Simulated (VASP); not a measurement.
Here is a VASP 6.6.1 calculation.

The input POSCAR:

```
BeS
1.0
    0.0000000000      4.8686124607      4.8686124607
    4.8686124607      0.0000000000      4.8686124607
    4.8686124607      4.8686124607      0.0000000000
Be S
8 8
Direct
    0.0109274460      0.0005207849      0.0035573791
    0.0086967283      0.0104625292      0.4761582522
   -0.0109553801      0.5366571115     -0.0165273989
   -0.0069095662      0.4858495144      0.5003055839
    0.5120324364     -0.0137058557      0.0041374211
    0.4911285339      0.0145327854      0.5145988760
    0.4928699952      0.5042941947     -0.0068370609
    0.4799841883      0.5109281176      0.5022864358
    0.1350722624      0.1370023811      0.1174111730
    0.1221999091      0.1203427064      0.6236639339
    0.1270925762      0.6272252155      0.1302181073
    0.1216397906      0.6174911280      0.6228546684
    0.6242091611      0.1161485956      0.1422605528
    0.6361597940      0.1241036342      0.6267265108
    0.6267104898      0.6188575337      0.1166115612
    0.6131636116      0.6249033014      0.6265277889
```

The input INCAR.step1:

```
  PREC = Accurate
  ENCUT = 520
  ISMEAR = -1
  SIGMA = 0.039
  LREAL = Auto
  LASPH = T
  NELM = 100
  NBANDS = 46
  GGA = PE
  ALGO = Normal
  EDIFF = 1E-4
  LWAVE = T
  LCHARG = F
```

INCAR.step2

```
  PREC = Accurate
  ENCUT = 520
  EDIFF = 1E-6
  ISMEAR = -1
  SIGMA = 0.039
  LREAL = Auto
  LASPH = T
  NELM = 100
  ALGO = Normal
  ISIF = 2
  LWAVE = F
  LCHARG = T
  METAGGA = R2SCAN
  LMIXTAU = T
  LELF = T
  LVHAR = T
  NBANDS = 46
  ISTART = 1
```

Contents of KPOINTS:

```
regular mesh
0
Gamma
  2 2 2
```

Potentials or basis: VASP PAW PBE potentials, release 64 (Be, S).

Launch:

```sh
$ cat potpaw_PBE.64/Be/POTCAR potpaw_PBE.64/S/POTCAR > POTCAR
$ cp INCAR.step1 INCAR
$ mpirun -np 1 vasp_std > vasp.out
$ cp INCAR.step2 INCAR
$ mpirun -np 1 vasp_std > vasp.out
```

Problem. Predict the largest force.

Solution. 1.109 eV/Å.

Problem. What does it give for the pressure?

Solution. 1.1 GPa.

Problem. What does it give for the band gap on the k mesh?

Solution. 3.21 eV, direct.

Forces on the atoms (eV/Å):
```
Be   0.361 -0.356 -0.265
Be   0.076  0.445 -0.666
Be  -0.457  0.906 -0.448
Be   0.580 -0.032  0.200
Be   0.449 -0.197  0.318
Be  -0.805  0.045 -0.147
Be  -0.416  0.590 -0.244
Be  -0.699  0.608  0.292
S   -0.367 -0.456  0.079
S    0.325  0.423 -0.015
S   -0.068 -0.633 -0.174
S    0.337 -0.807  0.303
S   -0.299 -0.311  0.569
S    0.288 -0.371 -0.124
S    0.672  0.157 -0.109
S    0.022 -0.010  0.430
```

Caveat: the k points lie up to 0.56 Å⁻¹ apart; the PAW data sets were made with another functional, which shifts forces and pressure a little. r2SCAN opens gaps a little over a GGA but as a rule still falls short of measured ones.

Timing: the r2SCAN single point behind this (16 atoms in its input) needed 12 min (wall time) on one MPI rank of AMD EPYC 7R43 (Zen 3). The host was shared with other jobs, which can slow a run.
